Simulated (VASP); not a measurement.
Input of a VASP 6.6.1 run:

The input INCAR:

```
SYSTEM = I
PREC = Accurate
ENCUT = 500
EDIFF = 1E-6
ISMEAR = 0
SIGMA = 0.05
LREAL = .False.
LASPH = .True.
NELM = 120
ALGO = Normal
ISIF = 2
LWAVE = .False.
LCHARG = .False.
GGA = PE
NBANDS = 22
GGA_COMPAT = .False.
```

File KPOINTS:

```
Automatic mesh
0
Gamma
  12 12 6
  0 0 0
```

POSCAR

```
I
1.0
    4.4574384855     -2.3115119088      0.0000000000
    4.4574384855      2.3115119088      0.0000000000
    0.0000000000      0.0000000000      9.8199821230
I
4
Direct
    0.8405213553      0.1594786447      0.1219502134
    0.1594786447      0.8405213553      0.8780497866
    0.3405213553      0.6594786447      0.3780497866
    0.6594786447      0.3405213553      0.6219502134
```

Potentials or basis: VASP PAW PBE potentials, release 64 (I).

Command:

```console
$ cat potpaw_PBE.64/I/POTCAR > POTCAR
$ mpirun -np 1 vasp_std > vasp.out
```

**Question.** What does it give for the pressure?

**Answer.** 0.0 GPa.

**Question.** What does it give for the band gap on the k mesh?

**Answer.** 1.03 eV (least direct gap 1.08 eV).

Stress tensor (GPa, compression positive):
```
 0.03  0.00  0.00
 0.00 -0.04  0.00
 0.00  0.00 -0.07
```

Caveat: spin-orbit coupling is left out, which moves the levels of the heavy elements. A k mesh can miss the band edges.

The PBE single point behind this (4 atoms in its input) needed 16 min of wall time on one MPI rank of virtual AMD Turin. The host was shared with other jobs, which can slow a run.
